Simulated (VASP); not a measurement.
# CmSb (P6_3/mmc) in VASP: further runs

Runs on CmSb. Level: PBEsol. Tasks: single point.

All numbers are computed with VASP 6.6.1; they aren't measurements. Logs are shortened: lines on timing, memory, paths and dates and some standing lists are left out, and cuts for length are marked.

**1. The cell of the first run**

It takes space group P6_3/mmc (No. 194, hexagonal). Conventional cell: a = 4.347 Å, b = 4.347 Å, c = 7.284 Å, α = 90.00°, β = 90.00°, γ = 120.00°. Within 4.1 Å of Cm (site symmetry -6m2) lie 6 Sb at 3.10 Å. Sb (site symmetry -3m) has 6 Cm at 3.10 Å and 2 Sb at 3.64 Å within 4.1 Å.

**2. Single point, PBEsol, collinear spin**

INCAR reads:

```
PREC     = Accurate       # precision mode
ENCUT    = 520            # plane-wave cutoff, eV
EDIFF    = 1E-7           # SCF threshold, eV
ISMEAR   = 0              # smearing method
SIGMA    = 0.05           # smearing width, eV
LREAL    = F              # projectors in reciprocal space
LASPH    = T              # aspherical terms in the spheres
NELM     = 150            # most SCF steps
ALGO     = Normal         # electronic algorithm
ISIF     = 2              # what is computed and relaxed
LWAVE    = F              # write WAVECAR
LCHARG   = F              # write CHGCAR
ISPIN    = 2              # spin polarisation
MAGMOM   = 7.4 7.4 0 0    # initial moments
LORBIT   = 11             # projections on sites
LMAXMIX  = 6              # l up to which the mixer works
GGA      = PS             # functional
NBANDS   = 35             # bands
```

KPOINTS reads:

```
regular mesh
0
Gamma
  8 8 4
```

POSCAR reads:

```
CmSb
1.0
    4.3472435335      0.0000000000      0.0000000000
   -2.1736217668      3.7648233365      0.0000000000
    0.0000000000      0.0000000000      7.2838490899
Cm Sb
2 2
Direct
    0.3333333333      0.6666666667      0.2500000000
    0.6666666667      0.3333333333      0.7500000000
    0.0000000000      0.0000000000      0.0000000000
    0.0000000000      0.0000000000      0.5000000000
```

Potentials or basis: VASP PAW PBE potentials, release 64 (Cm, Sb).

The run is started by

```sh
> cat potpaw_PBE.64/Cm/POTCAR potpaw_PBE.64/Sb/POTCAR > POTCAR
> mpirun -np 1 vasp_std > vasp.out
```

OUTCAR:

```text
PREC = Accurate
   ENCUT = 520
   EDIFF = 1E-7
   ISMEAR = 0
   LREAL = F
   LASPH = T
   NELM = 150
   ISIF = 2
   ISPIN = 2
   LORBIT = 11
   GGA = PS

 ion  position               nearest neighbor table
   1  0.333  0.667  0.250-   3 3.10   4 3.10   3 3.10   4 3.10   3 3.10   4 3.10
   2  0.667  0.333  0.750-   3 3.10   4 3.10   3 3.10   4 3.10   3 3.10   4 3.10
   3  0.000  0.000  0.000-   1 3.10   2 3.10   2 3.10   1 3.10   2 3.10   1 3.10   4 3.64   4 3.64

   4  0.000  0.000  0.500-   1 3.10   2 3.10   2 3.10   1 3.10   2 3.10   1 3.10   3 3.64   3 3.64

  LATTYP: Found a hexagonal cell.
 ALAT       =     4.3472435335
 C/A-ratio  =     1.6755097877

  Lattice vectors:

 A1 = (   4.3472435335,   0.0000000000,   0.0000000000)
 A2 = (  -2.1736217668,   3.7648233365,   0.0000000000)
 A3 = (   0.0000000000,   0.0000000000,   7.2838490899)

Analysis of symmetry for initial positions (statically):
=====================================================================
 Subroutine PRICEL returns:
 Original cell was already a primitive cell.

 Routine SETGRP: Setting up the symmetry group for a
 hexagonal supercell.

 Subroutine GETGRP returns: Found 24 space group operations
 (whereof 12 operations were pure point group operations)
 out of a pool of 24 trial point group operations.

The static configuration has the point symmetry D_3d.
 The point group associated with its full space group is D_6h.

Analysis of symmetry for dynamics (positions and initial velocities):
=====================================================================
 Subroutine PRICEL returns:
 Original cell was already a primitive cell.

 Routine SETGRP: Setting up the symmetry group for a
 hexagonal supercell.

 Subroutine GETGRP returns: Found 24 space group operations
 (whereof 12 operations were pure point group operations)
 out of a pool of 24 trial point group operations.

The dynamic configuration has the point symmetry D_3d.
 The point group associated with its full space group is D_6h.

Analysis of structural, dynamic, and magnetic symmetry:
=====================================================================
 Subroutine PRICEL returns:
 Original cell was already a primitive cell.

 Routine SETGRP: Setting up the symmetry group for a
 hexagonal supercell.

 Subroutine GETGRP returns: Found 24 space group operations
 (whereof 12 operations were pure point group operations)
 out of a pool of 24 trial point group operations.

[... 129 lines left out ...]
   LORBIT       =     11    0 simple, 1 ext, 2 COOP (PROOUT), +10 PAW based schemes
   GGA     = PS    functional components
   LHFCALC =     F    Hartree Fock is set to
   AEXX    =    0.0000 exact exchange contribution
   IVDW    =     0    specifies the selected vdW correction
   LEPSILON=     F    determine dielectric tensor
   LRPA    =     F    only Hartree local field effects (RPA)
 spin polarized calculation
 Gauss-broadening in eV      SIGMA  =   0.05
  energy-cutoff  :      520.00
  volume of cell :      119.21
 maximum number of plane-waves:      3230
   NGX = 17   NGY = 17   NGZ = 27

 number of electron      45.9999999 magnetization       8.3374466

 number of electron      46.0000000 magnetization      13.8993972

 Free energy of the ion-electron system (eV)
  ---------------------------------------------------
  ext. energy  EPLUGINS =         0.00000000
  ---------------------------------------------------
  free energy    TOTEN  =       -48.68415738 eV

  energy without entropy =      -48.68341767  energy(sigma->0) =      -48.68378753

 E-fermi :   8.3845     XC(G=0): -10.4020

 val. band max:        8.3330523485   @ k =   0.0000   0.0000   0.0000
 cond. band min:       8.4024588744   @ k =   0.3750   0.1250   0.0000
 fundamental gap:      0.0694065258
 Fermi energy:         8.3845172222

 spin component 1

 k-point     1 :       0.0000    0.0000    0.0000
  band No.  band energies     occupation
      1     -43.8007      1.00000
      2     -43.7984      1.00000
      3     -13.7562      1.00000
      4     -13.6270      1.00000
      5     -13.6270      1.00000
      6     -13.6206      1.00000
[... 901 lines left out ...]
     34      10.9020      0.00000
     35      11.4765      0.00000

 [... further k-points ...]

 spin component 2

 k-point     1 :       0.0000    0.0000    0.0000
  band No.  band energies     occupation
      1     -40.1806      1.00000
      2     -40.1773      1.00000
      3     -11.2312      1.00000
      4     -10.9712      1.00000
      5     -10.9712      1.00000
      6     -10.9648      1.00000
[... 901 lines left out ...]
     34      12.0705      0.00000
     35      12.5551      0.00000

 [... further k-points ...]
[... 5 lines left out ...]
  --------------------------------------------------------------------------------------
  -------------------------------------------------------------------------------------
  Total       -0.2853044     -0.2853044     -0.0780938      0.0000000      0.0000000      0.0000000
  in kB       -3.8344183     -3.8344183     -1.0495614      0.0000000      0.0000000      0.0000000
  external PRESSURE =      -2.9061327 kB  Pullay stress =       0.0000000 kB

 VOLUME and BASIS-vectors are now :
 -----------------------------------------------------------------------------
  energy-cutoff  :      520.00
  volume of cell :      119.21
      direct lattice vectors                 reciprocal lattice vectors
     4.347243534  0.000000000  0.000000000     0.230030821  0.132808357  0.000000000
    -2.173621767  3.764823337  0.000000000     0.000000000  0.265616713  0.000000000
     0.000000000  0.000000000  7.283849090     0.000000000  0.000000000  0.137290049

 POSITION                                       TOTAL-FORCE (eV/Angst)
 -----------------------------------------------------------------------------------
     -0.00000      2.50988      1.82096         0.000000     -0.000000      0.000000
      2.17362      1.25494      5.46289        -0.000000      0.000000      0.000000
      0.00000      0.00000      0.00000        -0.000000      0.000000      0.000000
      0.00000      0.00000      3.64192        -0.000000      0.000000      0.000000
 -----------------------------------------------------------------------------------
    total drift:                               -0.000000      0.000000     -0.000000

  FREE ENERGIE OF THE ION-ELECTRON SYSTEM (eV)
  ---------------------------------------------------
  free  energy   TOTEN  =       -48.6841573844 eV

  energy  without entropy=      -48.6834176668  energy(sigma->0) =      -48.68378753

 total charge

# of ion       s       p       d       f       tot
--------------------------------------------------
    1        2.159   6.214   0.755   7.025  16.153
    2        2.159   6.214   0.755   7.025  16.153
    3        1.127   1.420   0.023   0.000   2.570
    4        1.127   1.420   0.023   0.000   2.570
--------------------------------------------------
tot          6.573  15.267   1.556  14.050  37.446

 magnetization (x)

# of ion       s       p       d       f       tot
--------------------------------------------------
    1        0.023  -0.105   0.167   6.619   6.704
    2        0.023  -0.105   0.167   6.619   6.704
    3       -0.012  -0.089   0.007   0.000  -0.093
    4       -0.012  -0.089   0.007   0.000  -0.093
--------------------------------------------------
tot          0.023  -0.388   0.348  13.238  13.220
```

Wall time 5.5 min (1 thread of Intel Xeon 6975P-C (Granite Rapids), shared host); peak memory 0.42 GiB.

Results:

| Quantity | Value |
| --- | --- |
| Free energy | -48.6842 eV |
| Pressure | -0.3 GPa |
| Net moment | 13.90 μB per cell |
| Site moments | Cm +6.70; Sb -0.09 μB |
| Valence electrons inside the program's atomic spheres | Cm 16.15; Sb 2.57 |

Stress tensor (GPa, compression positive):
```
-0.38  0.00  0.00
 0.00 -0.38  0.00
 0.00  0.00 -0.10
```

Caveat: the magnetic or orbital state may not be the lowest; the PAW data sets were made with another functional, which shifts forces and pressure a little; spin-orbit coupling is left out, which moves the levels of the heavy elements.

**3. Single point, PBEsol, collinear spin**

This run uses another cell than the first one, of 38.25 Å³/atom.

INCAR reads:

```
SYSTEM = CmSb
PREC = Accurate ; ENCUT = 520
EDIFF = 1E-6 ; ISMEAR = 0
SIGMA = 0.05 ; LREAL = .False.
LASPH = .True. ; NELM = 150
ALGO = Fast ; ISIF = 2
LWAVE = .False. ; LCHARG = .True.
ISPIN = 2 ; MAGMOM = 7 7 0 0
LORBIT = 11 ; LMAXMIX = 6
GGA = PS ; LELF = .True.
LVHAR = .True. ; NBANDS = 35
```

KPOINTS reads:

```
regular mesh
0
Gamma
  4 4 4
  0 0 0
```

POSCAR reads:

```
CmSb
1.0
    5.0235222330      0.0000000000      0.0000000000
   -2.5117611165      4.3504978703      0.0000000000
    0.0000000000      0.0000000000      7.0015601391
Cm Sb
2 2
Direct
    0.3333333333      0.6666666667      0.2500000000
    0.6666666667      0.3333333333      0.7500000000
    0.0000000000      0.0000000000      0.0000000000
    0.0000000000      0.0000000000      0.5000000000
```

Potentials or basis: VASP PAW PBE potentials, release 64 (Cm, Sb).

The run is started by

```sh
> cat potpaw_PBE.64/Cm/POTCAR potpaw_PBE.64/Sb/POTCAR > POTCAR
> mpirun -np 1 vasp_std > vasp.out
```

OUTCAR:

```text
SYSTEM = CmSb
   PREC = Accurate
   ENCUT = 520
   EDIFF = 1E-6
   ISMEAR = 0
   LREAL = .False.
   LASPH = .True.
   NELM = 150
   ISIF = 2
   ISPIN = 2
   LORBIT = 11
   GGA = PS

 ion  position               nearest neighbor table
   1  0.333  0.667  0.250-   3 3.39   4 3.39   3 3.39   4 3.39   3 3.39   4 3.39
   2  0.667  0.333  0.750-   3 3.39   4 3.39   3 3.39   4 3.39   3 3.39   4 3.39
   3  0.000  0.000  0.000-   1 3.39   2 3.39   2 3.39   1 3.39   2 3.39   1 3.39   4 3.50   4 3.50

   4  0.000  0.000  0.500-   1 3.39   2 3.39   2 3.39   1 3.39   2 3.39   1 3.39   3 3.50   3 3.50

  LATTYP: Found a hexagonal cell.
 ALAT       =     5.0235222330
 C/A-ratio  =     1.3937551810

  Lattice vectors:

 A1 = (   5.0235222330,   0.0000000000,   0.0000000000)
 A2 = (  -2.5117611165,   4.3504978703,   0.0000000000)
 A3 = (   0.0000000000,   0.0000000000,   7.0015601391)

Analysis of symmetry for initial positions (statically):
=====================================================================
 Subroutine PRICEL returns:
 Original cell was already a primitive cell.

 Routine SETGRP: Setting up the symmetry group for a
 hexagonal supercell.

 Subroutine GETGRP returns: Found 24 space group operations
 (whereof 12 operations were pure point group operations)
 out of a pool of 24 trial point group operations.

The static configuration has the point symmetry D_3d.
 The point group associated with its full space group is D_6h.

Analysis of symmetry for dynamics (positions and initial velocities):
=====================================================================
[... 163 lines left out ...]
  ext. energy  EPLUGINS =         0.00000000
  ---------------------------------------------------
  free energy    TOTEN  =       -47.18447385 eV

  energy without entropy =      -47.18072693  energy(sigma->0) =      -47.18260039

 E-fermi :   6.2336     XC(G=0):  -9.2675

 val. band max:        6.2141418800   @ k =   0.2500   0.2500   0.2500
 cond. band min:       6.2704525933   @ k =   0.0000   0.0000   0.2500
 fundamental gap:      0.0563107132
 Fermi energy:         6.2336172018

 spin component 1

 k-point     1 :       0.0000    0.0000    0.0000
  band No.  band energies     occupation
      1     -46.6736      1.00000
      2     -46.6724      1.00000
      3     -16.4876      1.00000
      4     -16.4876      1.00000
      5     -16.4824      1.00000
      6     -16.4727      1.00000
[... 445 lines left out ...]
     34       7.6369      0.00000
     35       8.0879      0.00000
 Fermi energy:         6.2336172018

 spin component 2

 k-point     1 :       0.0000    0.0000    0.0000
  band No.  band energies     occupation
      1     -43.0099      1.00000
      2     -43.0082      1.00000
      3     -13.8280      1.00000
      4     -13.7772      1.00000
      5     -13.7772      1.00000
      6     -13.7582      1.00000
[... 445 lines left out ...]
     34       8.8037      0.00000
     35       9.1018      0.00000

------------------------ aborting loop because EDIFF is reached ----------------------------------------

  FORCE on cell =-STRESS in cart. coord.  units (eV):
  Direction    XX          YY          ZZ          XY          YZ          ZX
  --------------------------------------------------------------------------------------
  -------------------------------------------------------------------------------------
  Total       -9.9967768     -9.9967768     -6.4592957      0.0000000      0.0000000     -0.0000000
  in kB     -104.6715040   -104.6715040    -67.6322189      0.0000000      0.0000000     -0.0000000
  external PRESSURE =     -92.3250756 kB  Pullay stress =       0.0000000 kB

 VOLUME and BASIS-vectors are now :
 -----------------------------------------------------------------------------
  energy-cutoff  :      520.00
  volume of cell :      153.02
      direct lattice vectors                 reciprocal lattice vectors
     5.023522233  0.000000000  0.000000000     0.199063516  0.114929375  0.000000000
    -2.511761116  4.350497870  0.000000000     0.000000000  0.229858749  0.000000000
     0.000000000  0.000000000  7.001560139     0.000000000  0.000000000  0.142825310

 POSITION                                       TOTAL-FORCE (eV/Angst)
 -----------------------------------------------------------------------------------
     -0.00000      2.90033      1.75039         0.000000     -0.000000      0.000000
      2.51176      1.45017      5.25117        -0.000000      0.000000      0.000000
      0.00000      0.00000      0.00000        -0.000000      0.000000      0.000000
      0.00000      0.00000      3.50078        -0.000000      0.000000      0.000000
 -----------------------------------------------------------------------------------
    total drift:                               -0.000000      0.000000     -0.000000

  FREE ENERGIE OF THE ION-ELECTRON SYSTEM (eV)
  ---------------------------------------------------
  free  energy   TOTEN  =       -47.1844738469 eV

  energy  without entropy=      -47.1807269322  energy(sigma->0) =      -47.18260039

 total charge

# of ion       s       p       d       f       tot
--------------------------------------------------
    1        2.146   6.182   0.563   7.059  15.950
    2        2.146   6.182   0.563   7.059  15.950
    3        1.141   1.274   0.016   0.000   2.431
    4        1.141   1.274   0.016   0.000   2.431
--------------------------------------------------
tot          6.575  14.911   1.159  14.118  36.762

 magnetization (x)

# of ion       s       p       d       f       tot
--------------------------------------------------
    1        0.026  -0.118   0.195   6.670   6.772
    2        0.026  -0.118   0.195   6.670   6.772
    3       -0.006  -0.069   0.004   0.000  -0.071
    4       -0.006  -0.069   0.004   0.000  -0.071
--------------------------------------------------
tot          0.039  -0.373   0.398  13.340  13.403
```

OSZICAR:

```text
N       E                     dE             d eps       ncg     rms          rms(c)
DAV:   1     0.391409829421E+03    0.39141E+03   -0.19165E+04  1680   0.140E+03
DAV:   2     0.380174107120E+02   -0.35339E+03   -0.32390E+03  2075   0.325E+02
DAV:   3    -0.581706648911E+02   -0.96188E+02   -0.95282E+02  1840   0.154E+02
[... 35 lines left out ...]
RMM:  39    -0.471844552900E+02   -0.57695E-05   -0.57712E-05  2707   0.214E-02    0.278E-02
RMM:  40    -0.471844566842E+02   -0.13943E-05   -0.20643E-05  2331   0.130E-02    0.257E-02
RMM:  41    -0.471844648179E+02   -0.81337E-05   -0.22389E-05  1953   0.106E-02    0.212E-02
RMM:  42    -0.471844694876E+02   -0.46697E-05   -0.15420E-05  2005   0.118E-02    0.193E-02
RMM:  43    -0.471844729828E+02   -0.34952E-05   -0.37892E-05  2398   0.175E-02    0.205E-02
RMM:  44    -0.471844738469E+02   -0.86419E-06   -0.86817E-06  1626   0.891E-03
   1 F= -.47184474E+02 E0= -.47182600E+02  d E =-.374691E-02  mag=    14.2763
```

Wall time 14 min (1 thread of Intel Xeon Platinum 8375C at 2.90GHz (Ice Lake), shared host); peak memory 0.41 GiB.

What came out:

```
Free energy                                           : -47.1845 eV
Pressure                                              : -9.2 GPa
Net moment                                            : 14.28 μB per cell
Site moments                                          : Cm +6.77; Sb -0.07 μB
Valence electrons inside the program's atomic spheres : Cm 15.95; Sb 2.43
```

Levels at points of the mesh, in eV from the Fermi level:
Spin up:
| k point | band 27 | band 28 | band 29 | band 30 | band 31 | band 32 | band 33 | band 34 |
| --- | --- | --- | --- | --- | --- | --- | --- | --- |
| (0.00, 0.00, 0.00) | -2.40 | -0.81 | -0.81 | -0.57 | 0.49 | 0.49 | 0.50 | 0.50 |
| (0.50, 0.00, 0.00) | -2.12 | -2.11 | -1.73 | -0.92 | 0.19 | 1.37 | 1.50 | 1.78 |
| (0.00, 0.00, 0.50) | -1.93 | -1.93 | -1.93 | -1.93 | 0.49 | 0.49 | 1.56 | 1.56 |
| (0.50, 0.00, 0.50) | -1.88 | -1.88 | -1.70 | -1.70 | 0.35 | 0.35 | 1.53 | 1.55 |
Spin down:
```
           k point  band 14  band 15  band 16  band 17  band 18  band 19
(0.00, 0.00, 0.00)    -1.31    -1.31    -0.44     0.04     0.18     0.24
(0.50, 0.00, 0.00)    -1.87    -1.83    -0.12     0.18     0.20     0.21
(0.00, 0.00, 0.50)    -1.85    -1.85    -1.85     0.05     0.05     0.26
(0.50, 0.00, 0.50)    -1.84    -1.63    -1.63     0.15     0.15     0.25
```

Caveat: the k points lie up to 0.36 Å⁻¹ apart; the magnetic or orbital state may not be the lowest; the PAW data sets were made with another functional, which shifts forces and pressure a little; spin-orbit coupling is left out, which moves the levels of the heavy elements.
